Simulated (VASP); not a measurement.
# ScAl3 (I4/mmm) in VASP: notebook

The runs below take ScAl3 through single point, with PBEsol.

Everything below comes from runs of VASP 6.6.1. Logs are shortened: lines on timing, memory, paths and dates and some standing lists are left out, and cuts for length are marked.

## 1. The cell of the first run

Symmetry: I4/mmm, No. 139, tetragonal system. The conventional cell has a = 5.758 Å, b = 5.758 Å, c = 8.143 Å, α = 90.00°, β = 90.00°, γ = 90.00°. Sc (site symmetry -4m2) has 12 Al at 2.88 Å within 3.8 Å. Within 3.7 Å of Al (site symmetry m2m) lie 8 Al at 2.79 to 2.96 Å and 4 Sc at 2.88 Å. Al (site symmetry 4mm) has 9 Al at 2.84 to 3.83 Å and 4 Sc at 2.88 Å within 3.9 Å.

## 2. Single point, PBEsol (atoms displaced along a vibrational mode)

Contents of INCAR:

```
  PREC = Accurate
  ENCUT = 520
  EDIFF = 1E-6
  ISMEAR = 0
  SIGMA = 0.15
  LREAL = False
  LASPH = True
  NELM = 80
  ALGO = Fast
  ISIF = 2
  LWAVE = False
  LCHARG = False
  GGA = PS
  NBANDS = 30
```

Contents of KPOINTS:

```
Automatic mesh
0
Gamma
  10 10 10
```

Contents of POSCAR:

```
ScAl3
1.0
   -4.0712986161      0.0000000000     -4.0712986161
    0.0000000000     -4.0712986161     -4.0712986161
   -4.0712986161     -4.0712986161      0.0000000000
Sc Al
2 6
Direct
    0.0000000000      0.0000000000      0.0000000000
    0.5000000000      0.5000000000      0.5000000000
    0.0073686563      0.4926313437      0.4926313437
    0.4926313437      0.0073686563      0.0073686563
    0.0073686563      0.4926313437      0.0073686563
    0.4926313437      0.0073686563      0.4926313437
    0.5147373125      0.5147373125     -0.0147373125
    0.9852626875      0.9852626875      0.5147373125
```

Potentials or basis: VASP PAW PBE potentials, release 64 (Sc_sv, Al).

Launch:

```bash
cat potpaw_PBE.64/Sc_sv/POTCAR potpaw_PBE.64/Al/POTCAR > POTCAR
mpirun -np 1 vasp_std > vasp.out
```

OUTCAR:

```text
PREC = Accurate
   ENCUT = 520
   EDIFF = 1E-6
   ISMEAR = 0
   LREAL = False
   LASPH = True
   NELM = 80
   ISIF = 2
   GGA = PS

 ion  position               nearest neighbor table
   1  0.000  0.000  0.000-   4 2.88   5 2.88   3 2.88   6 2.88   3 2.88   5 2.88   4 2.88   6 2.88
                             7 2.88   8 2.88   8 2.88   7 2.88
   2  0.500  0.500  0.500-   3 2.88   5 2.88   4 2.88   6 2.88   4 2.88   5 2.88   3 2.88   6 2.88
                             7 2.88   7 2.88   8 2.88   8 2.88
   3  0.007  0.493  0.493-   5 2.79   6 2.79   7 2.84   8 2.84   1 2.88   2 2.88   1 2.88   2 2.88
                             8 2.92   7 2.92   6 2.96   5 2.96
   4  0.493  0.007  0.007-   5 2.79   6 2.79   7 2.84   8 2.84   1 2.88   1 2.88   2 2.88   2 2.88
                             7 2.92   8 2.92   5 2.96   6 2.96
   5  0.007  0.493  0.007-   3 2.79   4 2.79   7 2.84   8 2.84   1 2.88   1 2.88   2 2.88   2 2.88
                             8 2.92   7 2.92   4 2.96   3 2.96
   6  0.493  0.007  0.493-   3 2.79   4 2.79   7 2.84   8 2.84   1 2.88   2 2.88   1 2.88   2 2.88
                             7 2.92   8 2.92   4 2.96   3 2.96
   7  0.515  0.515  0.985-   3 2.84   4 2.84   5 2.84   6 2.84   2 2.88   2 2.88   1 2.88   1 2.88
                             4 2.92   3 2.92   6 2.92   5 2.92
   8  0.985  0.985  0.515-   3 2.84   4 2.84   5 2.84   6 2.84   2 2.88   1 2.88   2 2.88   1 2.88
                             3 2.92   5 2.92   4 2.92   6 2.92

  LATTYP: Found a face centered cubic cell.
 ALAT       =     8.1425972322

  Lattice vectors:

 A1 = (  -4.0712986161,   0.0000000000,  -4.0712986161)
 A2 = (   0.0000000000,  -4.0712986161,  -4.0712986161)
 A3 = (  -4.0712986161,  -4.0712986161,   0.0000000000)

Analysis of symmetry for initial positions (statically):
=====================================================================
 Subroutine PRICEL returns:
 Original cell was already a primitive cell.

 Routine SETGRP: Setting up the symmetry group for a
 face centered cubic supercell.

 Subroutine GETGRP returns: Found 16 space group operations
 (whereof  8 operations were pure point group operations)
 out of a pool of 48 trial point group operations.

The static configuration has the point symmetry D_2d.
 The point group associated with its full space group is D_4h.

Analysis of symmetry for dynamics (positions and initial velocities):
=====================================================================
 Subroutine PRICEL returns:
 Original cell was already a primitive cell.

 Routine SETGRP: Setting up the symmetry group for a
 face centered cubic supercell.

 Subroutine GETGRP returns: Found 16 space group operations
 (whereof  8 operations were pure point group operations)
 out of a pool of 48 trial point group operations.

The dynamic configuration has the point symmetry D_2d.
 The point group associated with its full space group is D_4h.

 Subroutine INISYM returns: Found 16 space group operations
 (whereof  8 operations are pure point group operations),
 and found     1 'primitive' translations

----------------------------------------------------------------------------------------

                                     Primitive cell

  volume of cell :     134.9674

  direct lattice vectors                    reciprocal lattice vectors
    -4.071298616  0.000000000 -4.071298616    -0.122810938  0.122810938 -0.122810938
     0.000000000 -4.071298616 -4.071298616     0.122810938 -0.122810938 -0.122810938
    -4.071298616 -4.071298616  0.000000000    -0.122810938 -0.122810938  0.122810938

  length of vectors
     5.757685719  5.757685719  5.757685719     0.212714784  0.212714784  0.212714784

  position of ions in fractional coordinates (direct lattice)
     0.000000000  0.000000000  0.000000000
     0.500000000  0.500000000  0.500000000
     0.007368656  0.492631344  0.492631344
     0.492631344  0.007368656  0.007368656
     0.007368656  0.492631344  0.007368656
     0.492631344  0.007368656  0.492631344
     0.514737313  0.514737313  0.985262687
     0.985262687  0.985262687  0.514737313

  ion indices of the primitive-cell ions
   primitive index   ion index
                 1           1
                 2           2
                 3           3
                 4           4
                 5           5
                 6           6
                 7           7
                 8           8

----------------------------------------------------------------------------------------

 KPOINTS: Automatic mesh

Automatic generation of k-mesh.
 Grid dimensions read from file:
 generate k-points for:   10   10   10

 Generating k-lattice:

  Cartesian coordinates                     Fractional coordinates (reciprocal lattice)
    -0.012281094  0.012281094 -0.012281094     0.100000000  0.000000000  0.000000000
     0.012281094 -0.012281094 -0.012281094     0.000000000  0.100000000  0.000000000
    -0.012281094 -0.012281094  0.012281094     0.000000000  0.000000000  0.100000000

  Length of vectors
     0.021271478  0.021271478  0.021271478

  Shift w.r.t. Gamma in fractional coordinates (k-lattice)
     0.000000000  0.000000000  0.000000000

 Subroutine IBZKPT returns following result:
 ===========================================

 Found    102 irreducible k-points:

 Following reciprocal coordinates:
            Coordinates               Weight
  0.000000  0.000000  0.000000      1.000000
  0.100000  0.000000  0.000000      8.000000
  0.200000  0.000000  0.000000      8.000000
  0.300000  0.000000  0.000000      8.000000
  0.400000  0.000000  0.000000      8.000000
  0.500000  0.000000  0.000000      4.000000
[... 16 lines left out ...]
 -0.100000  0.100000  0.000000      4.000000
  0.000000 -0.100000  0.100000      8.000000
 [... further k-points ...]
   k-points           NKPTS =    102   k-points in BZ     NKDIM =    102   number of bands    NBANDS=     30
   number of dos      NEDOS =    301   number of ions     NIONS =      8
   total plane-waves  NPLWV = 110592
   dimension x,y,z NGX =    48 NGY =   48 NGZ =   48
   dimension x,y,z NGXF=    96 NGYF=   96 NGZF=   96
   ions per type =               2   6
   NGX,Y,Z   is equivalent  to a cutoff of  13.86, 13.86, 13.86 a.u.
   NGXF,Y,Z  is equivalent  to a cutoff of  27.72, 27.72, 27.72 a.u.
 SYSTEM =  unknown system
   PREC   = accura    normal or accurate (medium, high low for compatibility)
   ISTART =      0    job   : 0-new  1-cont  2-samecut
   ICHARG =      2    charge: 1-file 2-atom 10-const
   ISPIN  =      1    spin polarized calculation?
   LNONCOLLINEAR =      F non collinear calculations
   LSORBIT =      F    spin-orbit coupling
   LASPH  =      T    aspherical Exc in radial PAW
   ENCUT  =  520.0 eV  38.22 Ry    6.18 a.u.  10.71 10.71 10.71*2*pi/ulx,y,z
   NELM   =     80;   NELMIN=  2; NELMDL= -5     # of ELM steps
   EDIFF  = 0.1E-05   stopping-criterion for ELM
   LREAL  =      F    real-space projection
   EDIFFG = 0.1E-04   stopping-criterion for IOM
   NSW    =      0    number of steps for IOM
   IBRION =     -1    ionic relax: 0-MD 1-quasi-New 2-CG
   NFREE  =      0    steps in history (QN), initial steepest desc. (CG)
   ISIF   =      2    stress and relaxation
   ISYM   =      2    0-nonsym 1-usesym 2-fastsym
   POTIM  = 0.5000    time-step for ionic-motion
   TEBEG  =    0.0;   TEEND  =   0.0 temperature during run
   PSTRESS=    0.0 pullay stress
   NELECT =      40.0000    total number of electrons
   NUPDOWN=      -1.0000    fix difference up-down
   EMIN   =  10.00;   EMAX   =-10.00  energy-range for DOS
   EFERMI =   0.00;   METHOD = LEGACY
   ISMEAR =     0;   SIGMA  =   0.15  broadening in eV -4-tet -1-fermi 0-gaus
   EFERMI_NEDOS =   21; number of points for ismear=-14 and -15
   IALGO  =     68    algorithm
   IMIX   =      4    mixing-type and parameters
     AMIX     =   0.40;   BMIX     =  1.00
     AMIX_MAG =   1.60;   BMIX_MAG =  1.00
  volume/ion in A,a.u.               =      16.87       113.85
  Fermi-wavevector in a.u.,A,eV,Ry     =   1.091487  2.062611 16.209215  1.191344
  Thomas-Fermi vector in A             =   2.227733
   LORBIT       =      0    0 simple, 1 ext, 2 COOP (PROOUT), +10 PAW based schemes
   GGA     = PS    functional components
   LHFCALC =     F    Hartree Fock is set to
   AEXX    =    0.0000 exact exchange contribution
   IVDW    =     0    specifies the selected vdW correction
   LEPSILON=     F    determine dielectric tensor
   LRPA    =     F    only Hartree local field effects (RPA)
 non-spin polarized calculation
 RMM-DIIS sequential band-by-band and
 Gauss-broadening in eV      SIGMA  =   0.15
  energy-cutoff  :      520.00
  volume of cell :      134.97
 maximum number of plane-waves:      3695
 NGX is ok and might be reduce to    48

 number of electron      40.0000004 magnetization

 Free energy of the ion-electron system (eV)
  ---------------------------------------------------
  ext. energy  EPLUGINS =         0.00000000
  ---------------------------------------------------
  free energy    TOTEN  =       -41.49205066 eV

  energy without entropy =      -41.46421336  energy(sigma->0) =      -41.47813201

 E-fermi :   7.3292     XC(G=0): -10.5461

 val. band max:        7.3182715001   @ k =   0.3000   0.3000   0.0000
 cond. band min:       7.3371279090   @ k =   0.1000  -0.2000   0.3000
 fundamental gap:      0.0188564089
 Fermi energy:         7.3291852379

 k-point     1 :       0.0000    0.0000    0.0000
  band No.  band energies     occupation
      1     -41.3982      2.00000
      2     -41.3942      2.00000
      3     -20.2274      2.00000
      4     -20.2260      2.00000
      5     -20.2260      2.00000
      6     -20.2018      2.00000
[... 22 lines left out ...]
     29      12.5658      0.00000
     30      12.6750      0.00000

 k-point     2 :       0.1000    0.0000    0.0000
  band No.  band energies     occupation
      1     -41.3981      2.00000
      2     -41.3943      2.00000
      3     -20.2268      2.00000
      4     -20.2254      2.00000
      5     -20.2254      2.00000
      6     -20.2026      2.00000
[... 22 lines left out ...]
     29      11.6761      0.00000
     30      11.8075      0.00000

 k-point     3 :       0.2000    0.0000    0.0000
  band No.  band energies     occupation
      1     -41.3978      2.00000
      2     -41.3945      2.00000
      3     -20.2253      2.00000
      4     -20.2240      2.00000
      5     -20.2237      2.00000
      6     -20.2047      2.00000
[... 22 lines left out ...]
     29      11.4569      0.00000
     30      11.4760      0.00000

 k-point     4 :       0.3000    0.0000    0.0000
  band No.  band energies     occupation
      1     -41.3974      2.00000
      2     -41.3950      2.00000
      3     -20.2230      2.00000
      4     -20.2215      2.00000
      5     -20.2210      2.00000
      6     -20.2080      2.00000
[... 22 lines left out ...]
     29      11.3192      0.00000
     30      11.3386      0.00000

 k-point     5 :       0.4000    0.0000    0.0000
  band No.  band energies     occupation
      1     -41.3968      2.00000
      2     -41.3955      2.00000
      3     -20.2198      2.00000
      4     -20.2182      2.00000
      5     -20.2176      2.00000
      6     -20.2120      2.00000
[... 22 lines left out ...]
     29      11.3324      0.00000
     30      11.3529      0.00000
[... 526 lines left out ...]
     29      11.0123      0.00000
     30      11.5062      0.00000

 k-point    22 :       0.0000   -0.2000    0.1000
  band No.  band energies     occupation
      1     -41.3976      2.00000
      2     -41.3947      2.00000
      3     -20.2271      2.00000
      4     -20.2220      2.00000
      5     -20.2205      2.00000
      6     -20.2085      2.00000
[... 22 lines left out ...]
     29      11.0061      0.00000
     30      11.6272      0.00000

 k-point    23 :      -0.1000    0.1000    0.0000
  band No.  band energies     occupation
      1     -41.3980      2.00000
      2     -41.3944      2.00000
      3     -20.2283      2.00000
      4     -20.2236      2.00000
      5     -20.2232      2.00000
      6     -20.2037      2.00000
[... 22 lines left out ...]
     29      11.3037      0.00000
     30      11.7793      0.00000

 k-point    24 :       0.0000   -0.1000    0.1000
  band No.  band energies     occupation
      1     -41.3980      2.00000
      2     -41.3944      2.00000
      3     -20.2268      2.00000
      4     -20.2248      2.00000
      5     -20.2234      2.00000
      6     -20.2049      2.00000
[... 22 lines left out ...]
     29      11.3079      0.00000
     30      11.4855      0.00000

 [... further k-points ...]

------------------------ aborting loop because EDIFF is reached ----------------------------------------

  FORCE on cell =-STRESS in cart. coord.  units (eV):
  Direction    XX          YY          ZZ          XY          YZ          ZX
  --------------------------------------------------------------------------------------
  -------------------------------------------------------------------------------------
  Total        0.3424096      0.3424096      0.0771502      0.0000000      0.0000000      0.0000000
  in kB        4.0646924      4.0646924      0.9158378      0.0000000      0.0000000      0.0000000
  external PRESSURE =       3.0150742 kB  Pullay stress =       0.0000000 kB

 VOLUME and BASIS-vectors are now :
 -----------------------------------------------------------------------------
  energy-cutoff  :      520.00
  volume of cell :      134.97
      direct lattice vectors                 reciprocal lattice vectors
    -4.071298616  0.000000000 -4.071298616    -0.122810938  0.122810938 -0.122810938
     0.000000000 -4.071298616 -4.071298616     0.122810938 -0.122810938 -0.122810938
    -4.071298616 -4.071298616  0.000000000    -0.122810938 -0.122810938  0.122810938

 POSITION                                       TOTAL-FORCE (eV/Angst)
 -----------------------------------------------------------------------------------
      0.00000      0.00000      0.00000        -0.000000     -0.000000      0.000000
     -4.07130     -4.07130     -4.07130         0.000000      0.000000      0.000000
     -2.03565     -4.01130     -2.03565         0.000000     -0.146061      0.000000
     -2.03565     -0.06000     -2.03565         0.000000      0.146061      0.000000
     -0.06000     -2.03565     -2.03565         0.146061      0.000000      0.000000
     -4.01130     -2.03565     -2.03565        -0.146061      0.000000      0.000000
     -6.10695     -6.10695     -4.19130         0.000000      0.000000      0.272896
     -6.10695     -6.10695     -8.02260         0.000000      0.000000     -0.272896
 -----------------------------------------------------------------------------------
    total drift:                               -0.000000      0.000000      0.000000

  FREE ENERGIE OF THE ION-ELECTRON SYSTEM (eV)
  ---------------------------------------------------
  free  energy   TOTEN  =       -41.4920506590 eV

  energy  without entropy=      -41.4642133585  energy(sigma->0) =      -41.47813201
```

Run time: 14 min. Hardware: 1 thread of Intel Xeon Platinum 8488C (Sapphire Rapids), shared host; peak memory 0.55 GiB.

Results:

- Free energy: -41.4921 eV
- Pressure: 0.3 GPa
- Largest force: 0.273 eV/Å
- Band gap on the k mesh: zero (bands 20 and 21 overlap by 2.73 eV)

Forces in eV/Å, atoms in the order of the input:
```
Sc   0.000  0.000  0.000
Sc   0.000  0.000  0.000
Al   0.000 -0.146  0.000
Al   0.000  0.146  0.000
Al   0.146  0.000  0.000
Al  -0.146  0.000  0.000
Al   0.000  0.000  0.273
Al   0.000  0.000 -0.273
```

Stress tensor (GPa, compression positive):
```
0.41 0.00 0.00
0.00 0.41 0.00
0.00 0.00 0.09
```

Caveat: the cell differs from its parent crystal (atoms displaced along a vibrational mode); the PAW data sets were made with another functional, which shifts forces and pressure a little.

## 3. Single point, PBEsol (atoms displaced along a vibrational mode)

Contents of INCAR:

```
SYSTEM = ScAl3
PREC     = Accurate       ! precision mode
ENCUT    = 520            ! plane-wave cutoff, eV
EDIFF    = 1E-7           ! SCF threshold, eV
ISMEAR   = 0              ! smearing method
SIGMA    = 0.15           ! smearing width, eV
LREAL    = .False.        ! projectors in reciprocal space
LASPH    = .True.         ! aspherical terms in the spheres
NELM     = 60             ! most SCF steps
ALGO     = Fast           ! electronic algorithm
ISIF     = 2              ! what is computed and relaxed
LWAVE    = .False.        ! write WAVECAR
LCHARG   = .False.        ! write CHGCAR
GGA      = PS             ! functional
NBANDS   = 30             ! bands
```

Contents of KPOINTS:

```
Automatic mesh
0
Gamma
  10 10 10
  0 0 0
```

Contents of POSCAR:

```
ScAl3
1.0
   -4.0712986161      0.0000000000     -4.0712986161
    0.0000000000     -4.0712986161     -4.0712986161
   -4.0712986161     -4.0712986161      0.0000000000
Sc Al
2 6
Direct
    0.0000000000      0.0000000000      0.0000000000
    0.5000000000      0.5000000000      0.5000000000
   -0.0055264922      0.5055264922      0.5055264922
    0.5055264922     -0.0055264922     -0.0055264922
   -0.0055264922      0.5055264922     -0.0055264922
    0.5055264922     -0.0055264922      0.5055264922
    0.4889470156      0.4889470156      0.0110529844
    1.0110529844      1.0110529844      0.4889470156
```

Potentials or basis: VASP PAW PBE potentials, release 64 (Sc_sv, Al).

Launch:

```bash
cat potpaw_PBE.64/Sc_sv/POTCAR potpaw_PBE.64/Al/POTCAR > POTCAR
mpirun -np 1 vasp_std > vasp.out
```

Wall time 15 min (1 thread of Intel Xeon Platinum 8488C (Sapphire Rapids), shared host); peak memory 0.54 GiB.

The run converged. Its results:

```
Free energy            : -41.5140 eV
Pressure               : 0.2 GPa
Largest force          : 0.206 eV/Å
Band gap on the k mesh : zero (bands 20 and 21 overlap by 2.74 eV)
```

Forces on the atoms (eV/Å):
```
Sc   0.000  0.000  0.000
Sc   0.000  0.000  0.000
Al   0.000  0.107  0.000
Al   0.000 -0.107  0.000
Al  -0.107  0.000  0.000
Al   0.107  0.000  0.000
Al   0.000  0.000 -0.206
Al   0.000  0.000  0.206
```

Stress tensor (GPa, compression positive):
```
0.29 0.00 0.00
0.00 0.29 0.00
0.00 0.00 0.11
```

Levels at points of the mesh, in eV from the Fermi level:
| k point | band 16 | band 17 | band 18 | band 19 | band 20 | band 21 | band 22 | band 23 | band 24 | band 25 |
| --- | --- | --- | --- | --- | --- | --- | --- | --- | --- | --- |
| (0.00, 0.00, 0.00) | -2.97 | -2.66 | -2.66 | -1.83 | -1.83 | -1.82 | 0.93 | 1.18 | 1.28 | 1.28 |
| (0.50, 0.00, 0.00) | -3.79 | -1.30 | -1.30 | -1.24 | -1.24 | 0.99 | 0.99 | 1.92 | 1.92 | 1.98 |
| (0.50, 0.50, 0.00) | -1.76 | -1.52 | -0.57 | -0.57 | 0.92 | 1.02 | 1.02 | 1.21 | 1.28 | 1.37 |
| (0.00, 0.50, 0.50) | -1.75 | -1.53 | -0.57 | -0.56 | 0.91 | 1.01 | 1.01 | 1.18 | 1.30 | 1.37 |

Caveat: the cell differs from its parent crystal (atoms displaced along a vibrational mode); the PAW data sets were made with another functional, which shifts forces and pressure a little.

(Continued in part 2 of 2.)

The gap in the log of VASP goes by the Fermi energy; the results here count the filled bands.